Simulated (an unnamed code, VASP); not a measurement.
# Ge: VASP beside the unnamed code

POSCAR

```
Ge
1.0
    0.0000000000      2.7192631925      2.7192631925
    2.7192631925      0.0000000000      2.7192631925
    2.7192631925      2.7192631925      0.0000000000
Ge
2
Direct
   -0.1250000000     -0.1250000000     -0.1250000000
    0.1250000000      0.1250000000      0.1250000000
```

File INCAR.step1:

```
SYSTEM = Ge
  ALGO = Normal
  EDIFF = 1E-4
  ENCUT = 520
  GGA = PE
  ISMEAR = -1
  LASPH = .True.
  LCHARG = .False.
  LREAL = .False.
  LWAVE = .True.
  NBANDS = 21
  NELM = 100
  PREC = Accurate
  SIGMA = 0.08
```

File INCAR.step2:

```
SYSTEM = Ge
  ALGO = Normal
  EDIFF = 1E-7
  ENCUT = 520
  ISIF = 2
  ISMEAR = -1
  ISTART = 1
  LASPH = .True.
  LCHARG = .False.
  LMIXTAU = .True.
  LREAL = .False.
  LWAVE = .False.
  METAGGA = R2SCAN
  NBANDS = 21
  NELM = 100
  PREC = Accurate
  SIGMA = 0.08
```

Contents of KPOINTS:

```
k-points
0
Gamma
  12 12 12
  0 0 0
```

Input for the unnamed code:

```yaml
crystal:
  lattice:
    - [0.0, 2.7192631925, 2.7192631925]
    - [2.7192631925, 0.0, 2.7192631925]
    - [2.7192631925, 2.7192631925, 0.0]
  atoms:
    - { symbol: Ge, position: [-0.125, -0.125, -0.125] }
    - { symbol: Ge, position: [0.125, 0.125, 0.125] }
kpoints:
  mp_grid: { grid: [12, 12, 12] }
scf:
  occupations: { method: fermi_dirac, width: 0.08 }
hamiltonian:
  xc: r2scan
  pseudopotentials: { kind: paw }
output:
  forces: true
  stress: true
  eigenvalues: true
  populations: true
  write_density: true
  write_potential: true
  elf: true
  volumetric_format: npy
```

Change from the starting cell: volume scaled by 0.88, PAW files.

Alike in both runs: task single point; functional r2SCAN; k mesh 12 × 12 × 12; occupations fermi-dirac, width 0.08 eV; no spin polarisation.

|  | VASP | unnamed code |
| --- | --- | --- |
| version | VASP 6.6.1 | unnamed code |
| potentials or method | VASP PAW PBE potentials, release 64 (Ge_d) | PAW with the unnamed code's default frozen-core files, scalar-relativistic |
| plane-wave cutoff (eV) | 520 | 500 |
| valence electrons in the cell | 28 | 28 |

|  | VASP | unnamed code | unnamed code less VASP |
| --- | --- | --- | --- |
| pressure (GPa) | 12.4 | 12.3 | -0.10 |

VASP's potentials were made for PBE, not for r2SCAN. With one functional, cell and mesh, what is left measures potentials, basis and numerics.

Time and hardware:

|  | VASP | unnamed code |
| --- | --- | --- |
| wall time | not given | 4.9 s |
| run on | 1 core | 1 thread |
| processor | Intel Xeon Platinum 8488C (Sapphire Rapids) | Intel Xeon Platinum 8375C (Ice Lake) |
| launch command | `mpirun -np 1 vasp_std > vasp.out` | `dft run input.yaml --threads 1 --pin off --max-ram 2048MiB --backend cpu --events-out ev --progress --plain --runs-dir out` |

Each time is that of a single run on a shared host, so it is rough. A time includes anything else that the run computed. The unnamed code was a development build.
